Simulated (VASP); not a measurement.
The system is CoO.

```xyz
2
Lattice="-1.5080 1.5080 2.1072 1.5080 -1.5080 2.1072 1.5080 1.5080 -2.1072" Properties=species:S:1:pos:R:3 pbc="T T T"
Co    0.0000    0.0000    0.0000
O     0.0000    0.0000    2.1072
```

Base run:

| Quantity | Value |
| --- | --- |
| Program | VASP 6.6.1 |
| Functional | PBEsol |
| Potentials or basis | VASP PAW PBE potentials, release 64 (Co_sv, O) |
| Cutoff | 700 eV |
| k mesh | 10 × 10 × 10 |
| Occupations | fermi-dirac, width 0.05 eV |
| Spin | collinear spin, ferromagnetic start |
| Starting moments | [3.0, 0.0] μB |
| Fixed moment | 3 μB |

Its results: pressure -9.7 GPa; site moments Co +2.56; O +0.33 μB.

Problem. The run is repeated on the same cell with these changes: fixed moment from 3 μB to 1.5 μB; moments at the start from [3.0, 0.0] to [1.5, 0.0]. What comes out?

Solution. Pressure -22.0 GPa; site moments Co +1.41; O +0.03 μB.

Caveats: the cell stands under tension; the PAW data sets were made with another functional, which shifts forces and pressure a little; the total moment is fixed, so each spin has its own Fermi level and the state may be an excited one; a cell with one magnetic atom can't hold antiferromagnetic order, which such compounds often take.

Run times: of two timed runs behind this (PBEsol single point; inputs of 2 atoms), the shorter took 97 s of wall time and the longer 3.3 min, on one MPI rank of Intel Xeon Platinum 8259CL (Skylake/Cascade Lake) or Intel Xeon Platinum 8488C (Sapphire Rapids). Launch command: `mpirun -np 1 vasp_std > vasp.out`. The hosts were shared with other jobs, which can slow a run.
